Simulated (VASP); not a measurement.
Write the native input for VASP 6.6.1 that does the following.

```
Task                   : single point
Functional             : PBE
Potentials or basis    : VASP PAW PBE potentials, release 64 (Ti_sv)
Cutoff                 : 520 eV
k mesh                 : 18 × 18 × 10
Occupations            : gaussian, width 0.1 eV
Spin                   : no spin polarisation
Dipole correction      : no
Further INCAR settings : ALGO = Fast; EDIFF = 1e-06; NBANDS = 19
```

The structure of Ti lies in POSCAR:

```
Ti
1.0
    2.9385821062      0.0000000000      0.0000000000
   -1.4692910531      2.5448867551      0.0000000000
    0.0000000000      0.0000000000      4.6504271808
Ti
2
Direct
    0.3333333333      0.6666666667      0.2500000000
    0.6666666667      0.3333333333      0.7500000000
```

The input as run:

INCAR

```
SYSTEM = Ti
PREC = Accurate ; ENCUT = 520
EDIFF = 1E-6 ; ISMEAR = 0
SIGMA = 0.1 ; LREAL = .False.
LASPH = .True. ; NELM = 80
ALGO = Fast ; ISIF = 2
LWAVE = .False. ; LCHARG = .False.
GGA = PE ; NBANDS = 19
```

KPOINTS

```
Automatic mesh
0
Gamma
  18 18 10
  0 0 0
```

Potentials or basis: VASP PAW PBE potentials, release 64 (Ti_sv).

Run with:

```console
$ cat potpaw_PBE.64/Ti_sv/POTCAR > POTCAR
$ mpirun -np 1 vasp_std > vasp.out
```

Results of the run:

```
Pressure               : -0.6 GPa
Band gap on the k mesh : zero (bands 12 and 13 overlap by 1.10 eV)
```

Run time: 2.5 min on 1 thread of Intel(R) Xeon(R) 6975P-C (Granite Rapids), on a shared host, peak memory 0.24 GiB.
